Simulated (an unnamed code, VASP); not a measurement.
**One calculation of MgS, two programs**

```
CELL_PARAMETERS angstrom
0.00000 2.76605 2.76605
2.76605 0.00000 2.76605
2.76605 2.76605 0.00000
ATOMIC_POSITIONS crystal
Mg 0.00000 0.00000 0.00000
S 0.25000 0.25000 0.25000
```

Change from the starting cell: hydrostatic strain -2.3%.

Alike in both runs: task single point; functional PBE; k mesh 8 × 8 × 8; occupations fermi-dirac, width 0.02 eV; no spin polarisation.

```csv
,VASP,unnamed code
version,VASP 6.6.1,unnamed code
potentials or method,"VASP PAW PBE potentials, release 64 (Mg, S)","plane waves, PAW"
plane-wave cutoff (eV),520,420
valence electrons in the cell,8,16
```

|  | VASP | unnamed code | unnamed code less VASP |
| --- | --- | --- | --- |
| gap on the k mesh at the Fermi level (eV) | 3.81 | 3.82 | +0.006 |
| pressure (GPa) | 5.7 | 5.8 | +0.14 |

VASP's potentials hold 8 valence electrons a cell and the unnamed code's 16, so a difference there can come from the potentials and not from the codes.
